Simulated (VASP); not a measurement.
# InP3 in VASP: single point with PBE

Aim: the single point of InP3 with PBE.

All numbers are computed with VASP 6.6.1; they aren't measurements. Logs are shortened: lines on timing, memory, paths and dates and some standing lists are left out, and cuts for length are marked.

### 1 The cell of the first run

The cell holds a disordered packing, 24 atoms: a = 8.324 Å, b = 8.148 Å, c = 8.243 Å, α = 89.49°, β = 90.69°, γ = 90.24°.

### 2 Single point, PBE

Input file INCAR:

```
ALGO = Normal
EDIFF = 1E-6
ENCUT = 400
GGA = PE
GGA_COMPAT = False
ISIF = 2
ISMEAR = -1
ISYM = 0
LASPH = True
LCHARG = False
LREAL = False
LWAVE = False
NBANDS = 102
NELM = 120
PREC = Accurate
SIGMA = 0.1491
```

Input file KPOINTS:

```
Automatic mesh
0
Gamma
  1 1 1
  0.25 0.25 0.25
```

Input file POSCAR:

```
InP3
1.0
    8.3237970000     -0.0173990000     -0.0495770000
   -0.0173990000      8.1478740000      0.0362240000
   -0.0495770000      0.0362240000      8.2423020000
In P
6 18
Direct
    1.0060966969      0.9091877647      0.5580755035
    0.2350866902      0.2400826490      0.2194704997
    0.8685725668      0.5046601289      0.3871784137
    0.5465191717      0.6304500472      0.3637461183
    0.7702915125      0.1659292832      0.2354353335
    0.2850129546      0.7949756388      0.1082597907
    0.4637487744      0.2093466100      0.9381615599
    0.4935536809      0.2171223418      0.4426031552
    0.1424287808      0.5604395791      0.1591498138
    0.1688600516      0.2154805619      0.9029518704
    0.7682391056      0.1495483731      0.9097640137
    0.1599891093      0.6519142196      0.4033163113
    1.0536957346     -0.0419956009      0.2043704929
   -0.0002997317     -0.0190559485      0.9191489735
    0.5428405857      0.9042409984      0.6462059000
    0.5618249682      0.4388038323      0.0809092371
    0.3167757460      0.4699450322      0.5519178383
    0.9128576112      0.6425845134      0.7271742482
    0.5364034742      0.1885109279      0.6930376556
    0.3107890667      0.6745705329      0.7423452024
    0.5018212810      0.6073260379      0.8743693225
    0.6885260811      0.4929935563      0.7230920268
    0.6210787619      0.8718018759      0.9204480824
    0.1107907411      0.4695347861      0.8357545313
```

Potentials or basis: VASP PAW PBE potentials, release 64 (In_d, P).

Run with:

```bash
> cat potpaw_PBE.64/In_d/POTCAR potpaw_PBE.64/P/POTCAR > POTCAR
> mpirun -np 1 vasp_std > vasp.out
```

OUTCAR:

```text
EDIFF = 1E-6
   ENCUT = 400
   GGA = PE
   ISIF = 2
   ISMEAR = -1
   ISYM = 0
   LASPH = True
   LREAL = False
   NELM = 120
   PREC = Accurate

 ion  position               nearest neighbor table
   1  0.006  0.909  0.558-  18 2.69  12 2.79  13 2.97  14 3.04   3 3.76   5 3.89
   2  0.235  0.240  0.219-  10 2.67  13 2.75   9 2.76   8 2.82   7 3.03  16 3.37  17 3.39   6 3.77
                             5 3.92   3 4.01
   3  0.869  0.505  0.387-  12 2.70   4 2.88   9 3.00  18 3.05   5 3.14  22 3.16   1 3.76   2 4.01

   4  0.547  0.630  0.364-  17 2.79  16 2.82   3 2.88  15 3.24  12 3.24   6 3.29  22 3.36   8 3.45

   5  0.770  0.166  0.235-  11 2.69   8 2.92  13 2.93  16 3.08   3 3.14   1 3.89   2 3.92
   6  0.285  0.795  0.108-   9 2.28  13 2.49  12 2.89  21 3.08  20 3.19  14 3.20  23 3.27   4 3.29
                             2 3.77
   7  0.464  0.209  0.938-  19 2.12  16 2.36  10 2.47  11 2.60   2 3.03
   8  0.494  0.217  0.443-  19 2.10  17 2.70   2 2.82   5 2.92   4 3.45
   9  0.142  0.560  0.159-  12 2.16   6 2.28   2 2.76  24 2.78   3 3.00
  10  0.169  0.215  0.903-  24 2.19  14 2.37   7 2.47   2 2.67
  11  0.768  0.150  0.910-  14 2.37  23 2.57   7 2.60  19 2.63   5 2.69
  12  0.160  0.652  0.403-   9 2.16  17 2.31   3 2.70   1 2.79   6 2.89   4 3.24
  13  0.054  0.958  0.204-  14 2.39   6 2.49   2 2.75   5 2.93   1 2.97
  14  1.000  0.981  0.919-  11 2.37  10 2.37  13 2.39   1 3.04   6 3.20
  15  0.543  0.904  0.646-  19 2.35  23 2.36  20 2.80   4 3.24
  16  0.562  0.439  0.081-  21 2.23   7 2.36   4 2.82   5 3.08   2 3.37
  17  0.317  0.470  0.552-  20 2.30  12 2.31   8 2.70   4 2.79  24 2.92   2 3.39
  18  0.913  0.643  0.727-  22 2.23  24 2.34   1 2.69   3 3.05
  19  0.536  0.189  0.693-   8 2.10   7 2.12  15 2.35  11 2.63  22 2.79
  20  0.311  0.675  0.742-  21 1.99  17 2.30  24 2.48  15 2.80   6 3.19
  21  0.502  0.607  0.874-  20 1.99  22 2.22  16 2.23  23 2.40   6 3.08
  22  0.689  0.493  0.723-  21 2.22  18 2.23  19 2.79   3 3.16   4 3.36
  23  0.621  0.872  0.920-  15 2.36  21 2.40  11 2.57   6 3.27
  24  0.111  0.470  0.836-  10 2.19  18 2.34  20 2.48   9 2.78  17 2.92

IMPORTANT INFORMATION: All symmetrisations will be switched off!
NOSYMM: (Re-)initialisation of all symmetry stuff for point group C_1.

----------------------------------------------------------------------------------------

                                     Primitive cell

  volume of cell :     558.9698

  direct lattice vectors                    reciprocal lattice vectors
     8.323797000 -0.017399000 -0.049577000     0.120142308  0.000253345  0.000721536
    -0.017399000  8.147874000  0.036224000     0.000253345  0.122734334 -0.000537880
    -0.049577000  0.036224000  8.242302000     0.000721536 -0.000537880  0.121332033

  length of vectors
     8.323962824  8.147973099  8.242530699     0.120144741  0.122735774  0.121335370

  position of ions in fractional coordinates (direct lattice)
     0.006096697  0.909187765  0.558075503
     0.235086690  0.240082649  0.219470500
     0.868572567  0.504660129  0.387178414
     0.546519172  0.630450047  0.363746118
     0.770291513  0.165929283  0.235435333
     0.285012955  0.794975639  0.108259791
[... 16 lines left out ...]
     0.621078762  0.871801876  0.920448082
     0.110790741  0.469534786  0.835754531

  ion indices of the primitive-cell ions
   primitive index   ion index
                 1           1
                 2           2
                 3           3
                 4           4
                 5           5
                 6           6
[... 16 lines left out ...]
                23          23
                24          24

----------------------------------------------------------------------------------------

 KPOINTS: Automatic mesh

Automatic generation of k-mesh.
 Grid dimensions read from file:
 generate k-points for:    1    1    1

 Generating k-lattice:

  Cartesian coordinates                     Fractional coordinates (reciprocal lattice)
     0.120142308  0.000253345  0.000721536     1.000000000 -0.000000000  0.000000000
     0.000253345  0.122734334 -0.000537880    -0.000000000  1.000000000  0.000000000
     0.000721536 -0.000537880  0.121332033     0.000000000  0.000000000  1.000000000

  Length of vectors
     0.120144741  0.122735774  0.121335370

  Shift w.r.t. Gamma in fractional coordinates (k-lattice)
     0.250000000  0.250000000  0.250000000

 Subroutine IBZKPT returns following result:
 ===========================================

 Found      1 irreducible k-points:

 Following reciprocal coordinates:
            Coordinates               Weight
  0.250000  0.250000  0.250000      2.000000
   k-points           NKPTS =      1   k-points in BZ     NKDIM =      1   number of bands    NBANDS=    102
   number of dos      NEDOS =    301   number of ions     NIONS =     24
   total plane-waves  NPLWV = 157464
   dimension x,y,z NGX =    54 NGY =   54 NGZ =   54
   dimension x,y,z NGXF=   108 NGYF=  108 NGZF=  108
   ions per type =               6  18
   NGX,Y,Z   is equivalent  to a cutoff of  10.78, 11.02, 10.89 a.u.
   NGXF,Y,Z  is equivalent  to a cutoff of  21.57, 22.04, 21.78 a.u.
 SYSTEM =  unknown system
   PREC   = accura    normal or accurate (medium, high low for compatibility)
   ISTART =      0    job   : 0-new  1-cont  2-samecut
   ICHARG =      2    charge: 1-file 2-atom 10-const
   ISPIN  =      1    spin polarized calculation?
   LNONCOLLINEAR =      F non collinear calculations
   LSORBIT =      F    spin-orbit coupling
   LASPH  =      T    aspherical Exc in radial PAW
   ENCUT  =  400.0 eV  29.40 Ry    5.42 a.u.  13.57 13.29 13.44*2*pi/ulx,y,z
   NELM   =    120;   NELMIN=  2; NELMDL= -5     # of ELM steps
   EDIFF  = 0.1E-05   stopping-criterion for ELM
   LREAL  =      F    real-space projection
   EDIFFG = 0.1E-04   stopping-criterion for IOM
   NSW    =      0    number of steps for IOM
   IBRION =     -1    ionic relax: 0-MD 1-quasi-New 2-CG
   NFREE  =      0    steps in history (QN), initial steepest desc. (CG)
   ISIF   =      2    stress and relaxation
   ISYM   =      0    0-nonsym 1-usesym 2-fastsym
   POTIM  = 0.5000    time-step for ionic-motion
   TEBEG  =    0.0;   TEEND  =   0.0 temperature during run
   PSTRESS=    0.0 pullay stress
   NELECT =     168.0000    total number of electrons
   NUPDOWN=      -1.0000    fix difference up-down
   EMIN   =  10.00;   EMAX   =-10.00  energy-range for DOS
   EFERMI =   0.00;   METHOD = LEGACY
   ISMEAR =    -1;   SIGMA  =   0.15  broadening in eV -4-tet -1-fermi 0-gaus
   EFERMI_NEDOS =   21; number of points for ismear=-14 and -15
   IALGO  =     38    algorithm
   IMIX   =      4    mixing-type and parameters
     AMIX     =   0.40;   BMIX     =  1.00
     AMIX_MAG =   1.60;   BMIX_MAG =  1.00
  volume/ion in A,a.u.               =      23.29       157.17
  Fermi-wavevector in a.u.,A,eV,Ry     =   1.096601  2.072275 16.361452  1.202533
  Thomas-Fermi vector in A             =   2.232946
   LORBIT       =      0    0 simple, 1 ext, 2 COOP (PROOUT), +10 PAW based schemes
   GGA     = PE    functional components
   LHFCALC =     F    Hartree Fock is set to
   AEXX    =    0.0000 exact exchange contribution
   IVDW    =     0    specifies the selected vdW correction
   LEPSILON=     F    determine dielectric tensor
   LRPA    =     F    only Hartree local field effects (RPA)
 non-spin polarized calculation
  energy-cutoff  :      400.00
  volume of cell :      558.97
 maximum number of plane-waves:     10160
 NGX is ok and might be reduce to    54

 number of electron     168.0000006 magnetization

 Free energy of the ion-electron system (eV)
  ---------------------------------------------------
  ext. energy  EPLUGINS =         0.00000000
  ---------------------------------------------------
  free energy    TOTEN  =      -102.75666141 eV

  energy without entropy =     -101.94466598  energy(sigma->0) =     -102.35066370

 E-fermi :   5.4744     XC(G=0):  -9.3318

 val. band max:        5.4080717595   @ k =   0.2500   0.2500   0.2500
 cond. band min:       5.5609831080   @ k =   0.2500   0.2500   0.2500
 fundamental gap:      0.1529113485
 Fermi energy:         5.4743795288

 k-point     1 :       0.2500    0.2500    0.2500
  band No.  band energies     occupation
      1      -9.6571      2.00000
      2      -9.5338      2.00000
      3      -9.4168      2.00000
      4      -9.3276      2.00000
      5      -9.2963      2.00000
      6      -9.2836      2.00000
[... 88 lines left out ...]
     95       7.2244      0.00002
     96       7.3923      0.00001
 [bands above 96 left out]

------------------------ aborting loop because EDIFF is reached ----------------------------------------

  FORCE on cell =-STRESS in cart. coord.  units (eV):
  Direction    XX          YY          ZZ          XY          YZ          ZX
  --------------------------------------------------------------------------------------
  -------------------------------------------------------------------------------------
  Total        4.2736020      1.6532455      3.0297437     -2.2343849     -1.3779254     -3.1806868
  in kB       12.2494413      4.7387037      8.6841658     -6.4044258     -3.9495527     -9.1168145
  external PRESSURE =       8.5574369 kB  Pullay stress =       0.0000000 kB

 VOLUME and BASIS-vectors are now :
 -----------------------------------------------------------------------------
  energy-cutoff  :      400.00
  volume of cell :      558.97
      direct lattice vectors                 reciprocal lattice vectors
     8.323797000 -0.017399000 -0.049577000     0.120142308  0.000253345  0.000721536
    -0.017399000  8.147874000  0.036224000     0.000253345  0.122734334 -0.000537880
    -0.049577000  0.036224000  8.242302000     0.000721536 -0.000537880  0.121332033

 POSITION                                       TOTAL-FORCE (eV/Angst)
 -----------------------------------------------------------------------------------
      0.00726      7.42806      4.63246         0.145117      0.760409     -0.146955
      1.94176      1.96002      1.80598        -0.044784      0.341201      0.554977
      7.20185      4.11082      3.16646         0.614424     -0.238536      0.129784
      4.52011      5.14050      2.99385        -0.445276      0.228210      0.483966
      6.39719      1.34710      1.90835        -0.036487      0.090614      0.437588
      2.35319      6.47632      0.90698         2.834074      2.214507     -1.249214
[... 16 lines left out ...]
      5.10893      7.12587      7.58740        -0.241429     -0.557492     -0.926795
      0.87260      3.85406      6.90006        -0.047530      0.856137     -0.661517
 -----------------------------------------------------------------------------------
    total drift:                               -0.000618      0.000021      0.000430

  FREE ENERGIE OF THE ION-ELECTRON SYSTEM (eV)
  ---------------------------------------------------
  free  energy   TOTEN  =      -102.7566614131 eV

  energy  without entropy=     -101.9446659781  energy(sigma->0) =     -102.35066370
```

It took 2.5 min on 1 thread of Intel Xeon (Emerald Rapids), shared host; peak memory 0.39 GiB.

What came out:

- Free energy: -102.7567 eV
- Pressure: 0.9 GPa
- Largest force: 4.533 eV/Å

Forces in eV/Å, atoms in the order of the input:
```
In   0.145  0.760 -0.147
In  -0.045  0.341  0.555
In   0.614 -0.239  0.130
In  -0.445  0.228  0.484
In  -0.036  0.091  0.438
In   2.834  2.215 -1.249
P   -0.900  0.190  1.492
P   -0.242  0.201 -1.640
P   -1.787 -3.421 -0.035
P   -0.033 -0.273 -0.455
P    0.664 -0.264  0.135
P    0.512 -0.701  1.136
P   -0.899  1.046 -0.097
P   -0.055  0.811  0.544
P    0.105  0.335  1.548
P   -1.061 -0.471 -1.218
P   -0.921  0.621 -0.115
P   -0.769 -1.438  0.801
P    0.973 -1.221 -1.209
P   -2.804  0.932 -1.241
P    3.988  0.207  2.144
P    0.450 -0.249 -0.410
P   -0.241 -0.557 -0.927
P   -0.048  0.856 -0.662
```

Caveat: the k points lie up to 0.77 Å⁻¹ apart; the atoms stand as in a frame of molecular dynamics; spin-orbit coupling is left out, which moves the levels of the heavy elements.
